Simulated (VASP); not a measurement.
Here is a VASP 6.6.1 calculation.

INCAR

```
PREC = Accurate
ENCUT = 750
EDIFF = 1E-6
ISMEAR = 0
SIGMA = 0.2
LREAL = False
LASPH = True
NELM = 120
ALGO = Normal
ISIF = 2
LWAVE = False
LCHARG = False
GGA = PE
NBANDS = 17
GGA_COMPAT = False
```

The input KPOINTS:

```
Automatic mesh
0
Gamma
  4 4 4
```

Contents of POSCAR:

```
LiAl3O
1.0
    5.5365819055      0.0000000000      0.0000000000
   -2.7682909527      4.7948205803      0.0000000000
    0.0000000000      0.0000000000      3.3101922228
Li Al O
1 3 1
Direct
    0.0000000000      0.0000000000      0.5000000000
    0.4993701622      0.0000000000      0.5000000000
    0.0000000000      0.4993701622      0.5000000000
    0.5006298378      0.5006298378      0.5000000000
    0.0000000000      0.0000000000      0.0000000000
```

Potentials or basis: VASP PAW PBE potentials, release 64 (Li_sv, Al, O).

The run is started by

```sh
$ cat potpaw_PBE.64/Li_sv/POTCAR potpaw_PBE.64/Al/POTCAR potpaw_PBE.64/O/POTCAR > POTCAR
$ mpirun -np 1 vasp_std > vasp.out
```

Question: What does it give for the pressure?

Answer: 0.5 GPa.

Question: Predict the band gap on the k mesh.

Answer: Zero (bands 9 and 10 overlap by 0.88 eV).

Stress tensor (GPa, compression positive):
```
0.59 0.00 0.00
0.00 0.59 0.00
0.00 0.00 0.47
```

Caveat: the k points lie up to 0.47 Å⁻¹ apart, too coarse for converged energies and pressures of a metal.

The PBE single point behind this (5 atoms in its input) took 42 s (wall time) on one MPI rank of Intel Xeon 8481C. The host was shared with other jobs, which can slow a run.
